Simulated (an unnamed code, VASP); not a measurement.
MgI2 in VASP and in the unnamed code

```
Mg I
1.0
     4.18885    0.00000    0.00000
    -2.09443    3.62765    0.00000
     0.00000    0.00000   30.45257
Mg I
1 2
Direct
  0.00000 0.00000 0.29554
  0.33333 0.66667 0.24029
  0.66667 0.33333 0.35079
```

Change from the starting cell: species swapped into a sheet of the MgI2 type.

Alike in both runs: functional PBE; k mesh 6 × 6 × 1; occupations gaussian, width 0.1 eV; no spin polarisation.

The unnamed code relaxed the structure, and its values are those at the end. VASP's run is a single point on that final structure, the one shown.

|  | VASP | unnamed code |
| --- | --- | --- |
| version | VASP 6.6.1 | unnamed code |
| potentials or method | VASP PAW PBE potentials, release 64 (Mg, I) | scalar-relativistic, plane waves, PAW |
| plane-wave cutoff (eV) | 520 | 420 |
| valence electrons in the cell | 16 | 44 |

The unnamed code gave:

| Quantity | Value |
| --- | --- |
| gap on the k mesh at the Fermi level (eV) | 3.64 |
| least direct gap on the mesh (eV) | 4.00 |
| rms of the force components (eV/Å) | 0.008 |

Task: What did VASP give for the same quantities?

Result: gap on the k mesh at the Fermi level (eV): 3.62; least direct gap on the mesh (eV): 3.98; rms of the force components (eV/Å): 0.012.

VASP's potentials hold 16 valence electrons a cell and the unnamed code's 44, so a difference there can come from the potentials and not from the codes. The unnamed code's warnings: slab cell height set.

Neither program's run includes spin-orbit coupling.

Cost of the runs:

|  | VASP | unnamed code |
| --- | --- | --- |
| wall time | not given | 23 s |
| run on | 1 core | 1 thread |
| processor | Intel Xeon Platinum 8488C (Sapphire Rapids) | Arm Neoverse V2 |
| launch command | `mpirun -np 1 vasp_std > vasp.out` | `dft run input.yaml --threads 1 --pin off --max-ram 2560MiB --backend cpu --events-out ev --progress --plain --runs-dir out` |

Each time is that of a single run on a host shared with other jobs, which can slow it. The unnamed code's time covers its whole relaxation, of 4 steps. The unnamed code was a development build.
